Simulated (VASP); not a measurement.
# ZrB2 (P6/mmm) in VASP: further runs

ZrB2 is run at these levels: PBE; tasks: single point, relaxation of cell and atoms.

Program: VASP 6.6.1. These are calculated values, not measurements. Logs are shortened: lines on timing, memory, paths and dates and some standing lists are left out, and cuts for length are marked.

### 1 The cell of the first run

Symmetry: P6/mmm, No. 191, hexagonal system. The conventional cell has a = 3.171 Å, b = 3.171 Å, c = 3.539 Å, α = 90.00°, β = 90.00°, γ = 120.00°. Within 3.4 Å of Zr (site symmetry 6/mmm) lie 12 B at 2.55 Å and 6 Zr at 3.17 Å. B (site symmetry -6m2) has 3 B at 1.83 Å within 2.4 Å.

The cell was generated, and may not be a known phase.

### 2 Single point, PBE, collinear spin

Input file INCAR:

```
ALGO = Normal
EDIFF = 1E-6
ENCUT = 500
GGA = PE
GGA_COMPAT = F
ISIF = 2
ISMEAR = 0
ISPIN = 2
LASPH = T
LCHARG = F
LMAXMIX = 4
LORBIT = 11
LREAL = F
LWAVE = F
MAGMOM = 1 0 0
NBANDS = 20
NELM = 200
PREC = Accurate
SIGMA = 0.1
```

Input file KPOINTS:

```
k-points
0
Gamma
  6 6 6
```

Input file POSCAR:

```
ZrB2
1.0
    3.1708801292      0.0000000000      0.0000000000
   -1.5854400646      2.7460627443      0.0000000000
    0.0000000000      0.0000000000      3.5394922610
Zr B
1 2
Direct
    0.0000000000      0.0000000000      0.5000000000
    0.3333333333      0.6666666667      0.0000000000
    0.6666666667      0.3333333333      0.0000000000
```

Potentials or basis: VASP PAW PBE potentials, release 64 (Zr_sv, B).

Command:

```
cat potpaw_PBE.64/Zr_sv/POTCAR potpaw_PBE.64/B/POTCAR > POTCAR
mpirun -np 1 vasp_std > vasp.out
```

OUTCAR:

```text
EDIFF = 1E-6
   ENCUT = 500
   GGA = PE
   ISIF = 2
   ISMEAR = 0
   ISPIN = 2
   LASPH = T
   LORBIT = 11
   LREAL = F
   NELM = 200
   PREC = Accurate

 ion  position               nearest neighbor table
   1  0.000  0.000  0.500-   2 2.55   3 2.55   2 2.55   3 2.55   3 2.55   3 2.55   2 2.55   2 2.55
                             3 2.55   3 2.55   2 2.55   2 2.55
   2  0.333  0.667  0.000-   3 1.83   3 1.83   3 1.83   1 2.55   1 2.55   1 2.55   1 2.55   1 2.55
                             1 2.55
   3  0.667  0.333  0.000-   2 1.83   2 1.83   2 1.83   1 2.55   1 2.55   1 2.55   1 2.55   1 2.55
                             1 2.55

  LATTYP: Found a hexagonal cell.
 ALAT       =     3.1708801292
 C/A-ratio  =     1.1162491538

  Lattice vectors:

 A1 = (   3.1708801292,   0.0000000000,   0.0000000000)
 A2 = (  -1.5854400646,   2.7460627443,   0.0000000000)
 A3 = (   0.0000000000,   0.0000000000,   3.5394922610)

Analysis of symmetry for initial positions (statically):
=====================================================================
 Subroutine PRICEL returns:
 Original cell was already a primitive cell.

 Routine SETGRP: Setting up the symmetry group for a
 hexagonal supercell.

 Subroutine GETGRP returns: Found 24 space group operations
 (whereof 24 operations were pure point group operations)
 out of a pool of 24 trial point group operations.

The static configuration has the point symmetry D_6h.

Analysis of symmetry for dynamics (positions and initial velocities):
=====================================================================
 Subroutine PRICEL returns:
 Original cell was already a primitive cell.

 Routine SETGRP: Setting up the symmetry group for a
 hexagonal supercell.

 Subroutine GETGRP returns: Found 24 space group operations
 (whereof 24 operations were pure point group operations)
 out of a pool of 24 trial point group operations.

The dynamic configuration has the point symmetry D_6h.

Analysis of structural, dynamic, and magnetic symmetry:
=====================================================================
 Subroutine PRICEL returns:
 Original cell was already a primitive cell.

 Routine SETGRP: Setting up the symmetry group for a
 hexagonal supercell.

 Subroutine GETGRP returns: Found 24 space group operations
 (whereof 24 operations were pure point group operations)
 out of a pool of 24 trial point group operations.

The overall configuration has the point symmetry D_6h.

 Subroutine INISYM returns: Found 24 space group operations
 (whereof 24 operations are pure point group operations),
 and found     1 'primitive' translations

----------------------------------------------------------------------------------------

                                     Primitive cell

  volume of cell :      30.8199

  direct lattice vectors                    reciprocal lattice vectors
     3.170880129  0.000000000  0.000000000     0.315369853  0.182078869  0.000000000
    -1.585440065  2.746062744  0.000000000     0.000000000  0.364157739  0.000000000
     0.000000000  0.000000000  3.539492261     0.000000000  0.000000000  0.282526398

  length of vectors
     3.170880129  3.170880129  3.539492261     0.364157739  0.364157739  0.282526398

  position of ions in fractional coordinates (direct lattice)
     0.000000000  0.000000000  0.500000000
     0.333333333  0.666666667  0.000000000
     0.666666667  0.333333333  0.000000000

  ion indices of the primitive-cell ions
   primitive index   ion index
                 1           1
                 2           2
                 3           3

----------------------------------------------------------------------------------------

 KPOINTS: k-points

Automatic generation of k-mesh.
 Grid dimensions read from file:
 generate k-points for:    6    6    6

 Generating k-lattice:

  Cartesian coordinates                     Fractional coordinates (reciprocal lattice)
     0.052561642  0.030346478  0.000000000     0.166666667 -0.000000000  0.000000000
     0.000000000  0.060692956  0.000000000     0.000000000  0.166666667  0.000000000
     0.000000000  0.000000000  0.047087733     0.000000000  0.000000000  0.166666667

  Length of vectors
     0.060692956  0.060692956  0.047087733

  Shift w.r.t. Gamma in fractional coordinates (k-lattice)
     0.000000000  0.000000000  0.000000000

 Subroutine IBZKPT returns following result:
 ===========================================

 Found     28 irreducible k-points:

 Following reciprocal coordinates:
            Coordinates               Weight
  0.000000  0.000000  0.000000      1.000000
  0.166667 -0.000000  0.000000      6.000000
  0.333333  0.000000  0.000000      6.000000
  0.500000 -0.000000  0.000000      3.000000
  0.166667  0.166667  0.000000      6.000000
  0.333333  0.166667  0.000000     12.000000
[... 16 lines left out ...]
  0.166667 -0.000000  0.500000      6.000000
  0.333333  0.000000  0.500000      6.000000
 [... further k-points ...]
   k-points           NKPTS =     28   k-points in BZ     NKDIM =     28   number of bands    NBANDS=     20
   number of dos      NEDOS =    301   number of ions     NIONS =      3
   total plane-waves  NPLWV =  16128
   dimension x,y,z NGX =    24 NGY =   24 NGZ =   28
   dimension x,y,z NGXF=    48 NGYF=   48 NGZF=   56
   ions per type =               1   2
   NGX,Y,Z   is equivalent  to a cutoff of  12.58, 12.58, 13.15 a.u.
   NGXF,Y,Z  is equivalent  to a cutoff of  25.17, 25.17, 26.30 a.u.
 SYSTEM =  unknown system
   PREC   = accura    normal or accurate (medium, high low for compatibility)
   ISTART =      0    job   : 0-new  1-cont  2-samecut
   ICHARG =      2    charge: 1-file 2-atom 10-const
   ISPIN  =      2    spin polarized calculation?
   LNONCOLLINEAR =      F non collinear calculations
   LSORBIT =      F    spin-orbit coupling
   LASPH  =      T    aspherical Exc in radial PAW
   ENCUT  =  500.0 eV  36.75 Ry    6.06 a.u.   5.78  5.78  6.45*2*pi/ulx,y,z
   NELM   =    200;   NELMIN=  2; NELMDL= -5     # of ELM steps
   EDIFF  = 0.1E-05   stopping-criterion for ELM
   LREAL  =      F    real-space projection
   EDIFFG = 0.1E-04   stopping-criterion for IOM
   NSW    =      0    number of steps for IOM
   IBRION =     -1    ionic relax: 0-MD 1-quasi-New 2-CG
   NFREE  =      0    steps in history (QN), initial steepest desc. (CG)
   ISIF   =      2    stress and relaxation
   ISYM   =      2    0-nonsym 1-usesym 2-fastsym
   POTIM  = 0.5000    time-step for ionic-motion
   TEBEG  =    0.0;   TEEND  =   0.0 temperature during run
   PSTRESS=    0.0 pullay stress
   NELECT =      18.0000    total number of electrons
   NUPDOWN=      -1.0000    fix difference up-down
   EMIN   =  10.00;   EMAX   =-10.00  energy-range for DOS
   EFERMI =   0.00;   METHOD = LEGACY
   ISMEAR =     0;   SIGMA  =   0.10  broadening in eV -4-tet -1-fermi 0-gaus
   EFERMI_NEDOS =   21; number of points for ismear=-14 and -15
   IALGO  =     38    algorithm
   IMIX   =      4    mixing-type and parameters
     AMIX     =   0.40;   BMIX     =  1.00
     AMIX_MAG =   1.60;   BMIX_MAG =  1.00
  volume/ion in A,a.u.               =      10.27        69.33
  Fermi-wavevector in a.u.,A,eV,Ry     =   1.368428  2.585954 25.478200  1.872595
  Thomas-Fermi vector in A             =   2.494393
   LORBIT       =     11    0 simple, 1 ext, 2 COOP (PROOUT), +10 PAW based schemes
   GGA     = PE    functional components
   LHFCALC =     F    Hartree Fock is set to
   AEXX    =    0.0000 exact exchange contribution
   IVDW    =     0    specifies the selected vdW correction
   LEPSILON=     F    determine dielectric tensor
   LRPA    =     F    only Hartree local field effects (RPA)
 spin polarized calculation
 Gauss-broadening in eV      SIGMA  =   0.10
  energy-cutoff  :      500.00
  volume of cell :       30.82
 maximum number of plane-waves:       790
 NGX is ok and might be reduce to    24

 number of electron      18.0000000 magnetization       0.0000090

 number of electron      18.0000000 magnetization      -0.0000347

 Free energy of the ion-electron system (eV)
  ---------------------------------------------------
  ext. energy  EPLUGINS =         0.00000000
  ---------------------------------------------------
  free energy    TOTEN  =       -24.92651370 eV

  energy without entropy =      -24.92130424  energy(sigma->0) =      -24.92390897

 E-fermi :  10.1225     XC(G=0): -12.4321

 val. band max:       10.0290519836   @ k =   0.1667   0.1667   0.1667
 cond. band min:      10.1738574091   @ k =   0.1667   0.1667   0.1667
 fundamental gap:      0.1448054255
 Fermi energy:        10.1224929539

 spin component 1

 k-point     1 :       0.0000    0.0000    0.0000
  band No.  band energies     occupation
      1     -38.1362      1.00000
      2     -16.3391      1.00000
      3     -15.7615      1.00000
      4     -15.7615      1.00000
      5      -2.2272      1.00000
      6       7.8845      1.00000
[... 12 lines left out ...]
     19      25.9488      0.00000
[... 513 lines left out ...]
      4     -15.8874      1.00000
      5       0.2571      1.00000
      6       4.6115      1.00000
[... 12 lines left out ...]
     19      23.9392      0.00000
     20      25.6352      0.00000

 [... further k-points ...]

 spin component 2

 k-point     1 :       0.0000    0.0000    0.0000
  band No.  band energies     occupation
      1     -38.1362      1.00000
      2     -16.3391      1.00000
      3     -15.7615      1.00000
      4     -15.7615      1.00000
      5      -2.2272      1.00000
      6       7.8846      1.00000
[... 12 lines left out ...]
     19      25.9488      0.00000
[... 513 lines left out ...]
      4     -15.8874      1.00000
      5       0.2571      1.00000
      6       4.6115      1.00000
[... 12 lines left out ...]
     19      23.9391      0.00000
     20      25.6351      0.00000

 [... further k-points ...]

------------------------ aborting loop because EDIFF is reached ----------------------------------------

  FORCE on cell =-STRESS in cart. coord.  units (eV):
  Direction    XX          YY          ZZ          XY          YZ          ZX
  --------------------------------------------------------------------------------------
  -------------------------------------------------------------------------------------
  Total        0.2079692      0.2079692     -0.0659510      0.0000000      0.0000000      0.0000000
  in kB       10.8113110     10.8113110     -3.4284703      0.0000000      0.0000000      0.0000000
  external PRESSURE =       6.0647172 kB  Pullay stress =       0.0000000 kB

 VOLUME and BASIS-vectors are now :
 -----------------------------------------------------------------------------
  energy-cutoff  :      500.00
  volume of cell :       30.82
      direct lattice vectors                 reciprocal lattice vectors
     3.170880129  0.000000000  0.000000000     0.315369853  0.182078869  0.000000000
    -1.585440065  2.746062744  0.000000000     0.000000000  0.364157739  0.000000000
     0.000000000  0.000000000  3.539492261     0.000000000  0.000000000  0.282526398

 POSITION                                       TOTAL-FORCE (eV/Angst)
 -----------------------------------------------------------------------------------
      0.00000      0.00000      1.76975         0.000000     -0.000000      0.000000
     -0.00000      1.83071      0.00000         0.000000      0.000000     -0.000000
      1.58544      0.91535      0.00000        -0.000000     -0.000000      0.000000
 -----------------------------------------------------------------------------------
    total drift:                               -0.000000      0.000000     -0.000000

  FREE ENERGIE OF THE ION-ELECTRON SYSTEM (eV)
  ---------------------------------------------------
  free  energy   TOTEN  =       -24.9265136981 eV

  energy  without entropy=      -24.9213042397  energy(sigma->0) =      -24.92390897

 total charge

# of ion       s       p       d       tot
------------------------------------------
    1        2.168   6.029   1.767   9.964
    2        0.664   1.239   0.000   1.903
    3        0.664   1.239   0.000   1.903
--------------------------------------------------
tot          3.496   8.506   1.767  13.770

 magnetization (x)

# of ion       s       p       d       tot
------------------------------------------
    1        0.000  -0.000   0.000   0.000
    2        0.000   0.000   0.000   0.000
    3        0.000   0.000   0.000   0.000
--------------------------------------------------
tot          0.000   0.000   0.000   0.000
```

Wall time 21 s (1 thread of Intel Xeon 8481C, shared host); peak memory 0.17 GiB.

What came out:

* Free energy: -24.9265 eV
* Pressure: 0.6 GPa
* Band gap on the k mesh: zero (filled and empty bands overlap)
* Net moment: 0.00 μB per cell
* Valence electrons inside the program's atomic spheres: Zr 9.96; B 1.90

Caveat: the k points lie up to 0.38 Å⁻¹ apart, too coarse for converged energies and pressures of a metal.

### 3 Single point, PBE (10.59 Å³/atom)

This run uses another cell than the first one, of 10.59 Å³/atom.

Input file INCAR:

```
SYSTEM = ZrB2
PREC = Accurate
ENCUT = 500
EDIFF = 1E-6
ISMEAR = 0
SIGMA = 0.1
LREAL = .False.
LASPH = .True.
NELM = 120
ALGO = Normal
ISIF = 2
LWAVE = .False.
LCHARG = .False.
GGA = PE
NBANDS = 16
GGA_COMPAT = .False.
```

Input file KPOINTS:

```
Automatic mesh
0
Gamma
  12 12 10
  0 0 0
```

Input file POSCAR:

```
ZrB2
1.0
    3.1998899144      0.0000000000      0.0000000000
   -1.5999449572      2.7711859551      0.0000000000
    0.0000000000      0.0000000000      3.5831743299
Zr B
1 2
Direct
    0.0000000000      0.0000000000      0.5000000000
    0.3333333333      0.6666666667      0.0000000000
    0.6666666667      0.3333333333      0.0000000000
```

Potentials or basis: VASP PAW PBE potentials, release 64 (Zr_sv, B).

Command:

```
cat potpaw_PBE.64/Zr_sv/POTCAR potpaw_PBE.64/B/POTCAR > POTCAR
mpirun -np 1 vasp_std > vasp.out
```

Wall time 58 s (1 thread of Intel Xeon (Emerald Rapids), shared host); peak memory 0.18 GiB.

The run converged. Its results:

* Free energy: -24.9619 eV
* Pressure: -6.5 GPa
* Band gap on the k mesh: zero (bands 9 and 10 overlap by 1.05 eV)

Levels at points of the mesh, in eV from the Fermi level:
```tsv
k point	band 5	band 6	band 7	band 8	band 9	band 10	band 11	band 12	band 13	band 14
(0.00, 0.00, 0.00)	-12.67	-2.63	-2.63	-2.62	-2.49	3.16	3.16	3.88	3.88	4.61
(0.50, 0.00, 0.00)	-8.91	-8.58	-3.90	-3.10	-2.68	2.06	2.11	4.65	4.67	6.20
(0.00, 0.00, 0.50)	-10.78	-6.97	-1.03	-1.03	0.27	0.27	0.66	0.66	1.59	4.91
(0.50, 0.00, 0.50)	-9.86	-7.06	-4.57	-4.11	-2.16	3.43	3.84	4.99	5.79	6.09
```

Caveat: the cell stands under tension.

(Part 1 of 2 ends here.)

The gap in the log of VASP goes by the Fermi energy; the results here count the filled bands.